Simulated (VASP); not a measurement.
A run of VASP 6.6.1 is set up as follows.

INCAR

```
  ALGO = Normal
  EDIFF = 1E-7
  ENCUT = 520
  GGA = PE
  GGA_COMPAT = F
  ISIF = 2
  ISMEAR = 0
  LASPH = T
  LCHARG = F
  LNONCOLLINEAR = T
  LORBIT = 11
  LORBMOM = T
  LREAL = F
  LSORBIT = T
  LWAVE = F
  MAGMOM = 0 0 0 0 0 0
  NBANDS = 26
  NELM = 150
  PREC = Accurate
  SIGMA = 0.01
```

File KPOINTS:

```
k-points
0
Gamma
  8 8 8
```

The input POSCAR:

```
NaI
1.0
    0.0000000000      3.2297205588      3.2297205588
    3.2297205588      0.0000000000      3.2297205588
    3.2297205588      3.2297205588      0.0000000000
Na I
1 1
Direct
    0.0000000000      0.0000000000      0.0000000000
    0.5000000000      0.5000000000      0.5000000000
```

Potentials or basis: VASP PAW PBE potentials, release 64 (Na_pv, I).

Launch:

```bash
$ cat potpaw_PBE.64/Na_pv/POTCAR potpaw_PBE.64/I/POTCAR > POTCAR
$ mpirun -np 1 vasp_ncl > vasp.out
```

Task: Estimate the net moment.

Result: 0.00 μB per cell.

Task: Estimate the pressure.

Result: 0.6 GPa.

Moments on the atoms (μB; x, y, z):
```
Na  0.00 0.00 0.00
I   0.00 0.00 0.00
```

Time and hardware: the PBE single point with spin-orbit coupling behind this (2 atoms in its input) took 3.2 min on one MPI rank of Intel Xeon 8259CL. The host was shared with other jobs.
